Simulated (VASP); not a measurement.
The system is Zr3S2.

```
Zr S
1.0
     4.42671    0.00000    0.00000
    -2.21336    3.83365    0.00000
     0.00000    0.00000    5.43584
Zr S
3 2
Direct
  0.00000 0.00000 0.74540
  0.00000 0.00000 0.25460
  0.66667 0.33333 0.00000
  0.66667 0.33333 0.50000
  0.33333 0.66667 0.00000
```

The cell was generated, and may not be a known phase.

| Quantity | Value |
| --- | --- |
| Program | VASP 6.6.1 |
| Task | relaxation of cell and atoms |
| Functional | PBE |
| Potentials or basis | VASP PAW PBE potentials, release 64 (Zr_sv, S) |
| Cutoff | 500 eV |
| k mesh | 4 × 4 × 3 |
| Occupations | gaussian, width 0.2 eV |
| Spin | no spin polarisation |

At the start: pressure 9.4 GPa; volume 18.45 Å³/atom.

Problem. How do energy, volume and symmetry change on relaxing?

Solution. Over 5 steps the energy falls by 45.0 meV/atom and the volume is 19.82 Å³/atom (+7.4 %); space group P-6m2 (No. 187, to 0.1 Å) before and after.

Step by step:
| step | energy change (eV) | largest force (eV/Å) | pressure (GPa) | volume (Å³) |
| --- | --- | --- | --- | --- |
| 1 | 0.0000 | 0.6122 | 9.35 | 92.25 |
| 2 | -0.0254 | 0.3544 | -6.93 | 107.35 |
| 3 | -0.2217 | 0.0276 | -0.33 | 99.54 |
| 4 | -0.2217 | 0.0369 | -0.17 | 99.39 |
| 5 | -0.2251 | 0.0537 | 0.01 | 99.11 |

Final structure:
```cif
data_structure
_symmetry_space_group_name_H-M 'P 1'
_symmetry_Int_Tables_number 1
_cell_length_a 4.4985
_cell_length_b 4.4985
_cell_length_c 5.6556
_cell_angle_alpha 90.000
_cell_angle_beta 90.000
_cell_angle_gamma 120.000
_cell_volume 99.11
loop_
_atom_site_label
_atom_site_type_symbol
_atom_site_fract_x
_atom_site_fract_y
_atom_site_fract_z
_atom_site_occupancy
Zr1 Zr 0.00000 0.00000 0.74229 1
Zr2 Zr 0.00000 0.00000 0.25771 1
Zr3 Zr 0.66667 0.33333 0.00000 1
S1 S 0.66667 0.33333 0.50000 1
S2 S 0.33333 0.66667 0.00000 1
```

Caveat: the k points lie up to 0.40 Å⁻¹ apart in the final cell, too coarse for converged energies and pressures of a metal; the relaxation stopped at a loose force limit of 0.08 eV/Å, so its end isn't a converged minimum.

The PBE cell relaxation behind this (5 atoms in its input) took 89 s of wall time on one MPI rank of Intel Xeon 8481C. The command was `mpirun -np 1 vasp_std > vasp.out`. The host was shared, so the time is rough.
